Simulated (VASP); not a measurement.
# Ba2BiSb2 (P1) in VASP: a series of runs, part 2 of 2

VASP 6.6.1.

## 3. Single point, r2SCAN

POSCAR reads:

```
Ba2BiSb2
1.0
   -2.4828653100      3.9212495400      5.0519686700
    4.8281717200      0.0258436100     -0.0867999900
    2.5242339600      3.8267480900     -4.9585156700
Bi Ba Sb
1 2 2
Direct
    0.9946930000      0.0191220000      0.0055640000
    0.7021850000      0.2351400000      0.2757470000
    0.2850350000      0.8097440000      0.7152470000
    0.6722100000      0.4849880000      0.7238670000
    0.2922850000      0.5056890000      0.2849180000
```

INCAR.step1 reads:

```
PREC     = Accurate       # precision mode
ENCUT    = 520            # plane-wave cutoff, eV
ISMEAR   = -1             # smearing method
SIGMA    = 0.1            # smearing width, eV
LREAL    = F              # projectors in reciprocal space
LASPH    = T              # aspherical terms in the spheres
NELM     = 100            # most SCF steps
NBANDS   = 30             # bands
GGA      = PE             # functional
ALGO     = Normal         # electronic algorithm
EDIFF    = 1E-4           # SCF threshold, eV
LWAVE    = T              # write WAVECAR
LCHARG   = F              # write CHGCAR
```

INCAR.step2 reads:

```
PREC     = Accurate       # precision mode
ENCUT    = 520            # plane-wave cutoff, eV
EDIFF    = 1E-6           # SCF threshold, eV
ISMEAR   = -1             # smearing method
SIGMA    = 0.1            # smearing width, eV
LREAL    = F              # projectors in reciprocal space
LASPH    = T              # aspherical terms in the spheres
NELM     = 100            # most SCF steps
ALGO     = Normal         # electronic algorithm
ISIF     = 2              # what is computed and relaxed
LWAVE    = F              # write WAVECAR
LCHARG   = T              # write CHGCAR
METAGGA  = R2SCAN         # meta-GGA
LMIXTAU  = T            
LELF     = T              # ELF
LVHAR    = T            
NBANDS   = 30             # bands
ISTART   = 1
```

KPOINTS reads:

```
Automatic mesh
0
Gamma
  3 4 3
  0.5 0.5 0.5
```

Potentials or basis: VASP PAW PBE potentials, release 64 (Bi_d, Ba_sv, Sb).

Launch:

```sh
$ cat potpaw_PBE.64/Bi_d/POTCAR potpaw_PBE.64/Ba_sv/POTCAR potpaw_PBE.64/Sb/POTCAR > POTCAR
$ cp INCAR.step1 INCAR
$ mpirun -np 1 vasp_std > vasp.out
$ cp INCAR.step2 INCAR
$ mpirun -np 1 vasp_std > vasp.out
```

OUTCAR:

```text
PREC = Accurate
   ENCUT = 520
   EDIFF = 1E-6
   ISMEAR = -1
   LREAL = F
   LASPH = T
   NELM = 100
   ISIF = 2
   METAGGA = R2SCAN
   ISTART = 1

 ion  position               nearest neighbor table
   1  0.995  0.019  0.006-   5 3.23   4 3.31   5 3.36   4 3.43   2 3.64   3 3.69   2 3.75   3 3.82

   2  0.702  0.235  0.276-   4 3.39   5 3.54   5 3.59   1 3.64   4 3.70   5 3.75   1 3.75   4 3.76
                             3 4.25   3 4.51   3 4.56   3 4.69   3 4.72
   3  0.285  0.810  0.715-   4 3.36   5 3.48   4 3.53   5 3.53   1 3.69   5 3.75   1 3.82   4 3.92
                             2 4.25   2 4.51   2 4.56   2 4.69   2 4.72
   4  0.672  0.485  0.724-   5 3.18   1 3.31   3 3.36   2 3.39   1 3.43   3 3.53   2 3.70   2 3.76
                             3 3.92
   5  0.292  0.506  0.285-   4 3.18   1 3.23   1 3.36   3 3.48   3 3.53   2 3.54   2 3.59   2 3.75
                             3 3.75

  LATTYP: Found a triclinic cell.
 ALAT       =     6.7626109242
 B/A-ratio  =     1.1458106524
 C/A-ratio  =     0.7140764274
 COS(alpha) =     0.0104723458
 COS(beta)  =     0.3366703360
 COS(gamma) =     0.5943197840

  Lattice vectors:

 A1 = (  -2.3453064100,  -3.9470931500,  -4.9651686800)
 A2 = (  -0.0413686500,  -7.7479976300,  -0.0934530000)
[... 178 lines left out ...]
 cond. band min:       4.6698621793   @ k =   0.5000  -0.1250   0.1667
 fundamental gap:      0.0347475822
 Fermi energy:         4.6512221135

 k-point     1 :       0.1667    0.1250    0.1667
  band No.  band energies     occupation
      1     -24.4002      2.00000
      2     -24.3567      2.00000
      3     -18.7091      2.00000
      4     -18.7071      2.00000
      5     -18.5434      2.00000
      6     -18.5330      2.00000
[... 583 lines left out ...]
     29       8.6959      0.00000
     30       9.0355      0.00000

------------------------ aborting loop because EDIFF is reached ----------------------------------------

  FORCE on cell =-STRESS in cart. coord.  units (eV):
  Direction    XX          YY          ZZ          XY          YZ          ZX
  --------------------------------------------------------------------------------------
  -------------------------------------------------------------------------------------
  Total        0.7779545      0.0251022      2.6054541      0.0649627     -0.6276176      1.2223689
  in kB        6.7184239      0.2167833     22.5007320      0.5610189     -5.4201134     10.5563918
  external PRESSURE =       9.8119797 kB  Pullay stress =       0.0000000 kB

 VOLUME and BASIS-vectors are now :
 -----------------------------------------------------------------------------
  energy-cutoff  :      520.00
  volume of cell :      185.52
      direct lattice vectors                 reciprocal lattice vectors
    -2.482865310  3.921249540  5.051968670     0.001099680  0.127862764  0.099238254
     4.828171720  0.025843610 -0.086799990     0.209010337 -0.002377197  0.104566384
     2.524233960  3.826748090 -4.958515670    -0.002538370  0.130314204 -0.102395121

 POSITION                                       TOTAL-FORCE (eV/Angst)
 -----------------------------------------------------------------------------------
     -2.36332      3.92223      4.99591        -0.024354     -0.123048      0.043984
      0.08792      3.81473      2.15971        -0.091322      0.511317     -0.185555
      5.00733      3.87569     -2.17686        -0.332229     -0.450172     -0.601365
      2.49981      5.41849     -0.23542         0.197847      0.105176      0.957087
      2.43505      2.24950      0.01995         0.250058     -0.043273     -0.214151
 -----------------------------------------------------------------------------------
    total drift:                               -0.000165     -0.000254     -0.000561

  FREE ENERGIE OF THE ION-ELECTRON SYSTEM (eV)
  ---------------------------------------------------
  free  energy   TOTEN  =      -167.5384906959 eV

  energy  without entropy=     -167.4732446767  energy(sigma->0) =     -167.50586769
```

OSZICAR.step1:

```text
N       E                     dE             d eps       ncg     rms          rms(c)
DAV:   1     0.405288730499E+03    0.40529E+03   -0.18637E+04  1080   0.133E+03
DAV:   2     0.233677247019E+02   -0.38192E+03   -0.36789E+03  1260   0.325E+02
DAV:   3    -0.183037063053E+02   -0.41671E+02   -0.40821E+02  1482   0.122E+02
DAV:   4    -0.201624289908E+02   -0.18587E+01   -0.18528E+01  1642   0.233E+01
DAV:   5    -0.202226124183E+02   -0.60183E-01   -0.60170E-01  1470   0.383E+00    0.566E+00
DAV:   6    -0.200169026642E+02    0.20571E+00   -0.61204E-01  1370   0.383E+00    0.317E+00
DAV:   7    -0.200157503992E+02    0.11523E-02   -0.18581E-01  1308   0.199E+00    0.121E+00
DAV:   8    -0.200199474954E+02   -0.41971E-02   -0.34677E-02  1290   0.116E+00    0.186E-01
DAV:   9    -0.200202087772E+02   -0.26128E-03   -0.47853E-03  1332   0.359E-01    0.740E-02
DAV:  10    -0.200204573190E+02   -0.24854E-03   -0.79067E-04  1364   0.148E-01    0.219E-02
DAV:  11    -0.200204901418E+02   -0.32823E-04   -0.93528E-05   868   0.646E-02
   1 F= -.20020490E+02 E0= -.19985783E+02  d E =-.694147E-01
```

It took 7.3 min on 1 thread of AMD EPYC 7R13 (Zen 3), shared host; peak memory 0.35 GiB.

What came out:

```yaml
Free_energy: -167.5385 eV
Pressure: 1.0 GPa
Largest_force: 0.983 eV/Å
Band_gap_on_the_k_mesh: zero (an odd number of electrons rules out a gap without spin polarisation)
```

Forces on the atoms (eV/Å):
```
Bi  -0.024 -0.123  0.044
Ba  -0.091  0.511 -0.186
Ba  -0.332 -0.450 -0.601
Sb   0.198  0.105  0.957
Sb   0.250 -0.043 -0.214
```

Stress tensor (GPa, compression positive):
```
 0.67  0.06  1.06
 0.06  0.02 -0.54
 1.06 -0.54  2.25
```

Levels at points of the mesh, in eV from the Fermi level:
```
           k point  band 19  band 20  band 21  band 22  band 23  band 24  band 25  band 26
(0.17, 0.12, 0.17)    -2.17    -1.82    -1.47    -0.59    -0.05     1.16     1.51     1.90
```

Caveat: the k points lie up to 0.37 Å⁻¹ apart, too coarse for converged energies and pressures of a metal; the PAW data sets were made with another functional, which shifts forces and pressure a little; spin-orbit coupling is left out, which moves the levels of the heavy elements.

The gap in the log of VASP goes by the Fermi energy; the results here count the filled bands.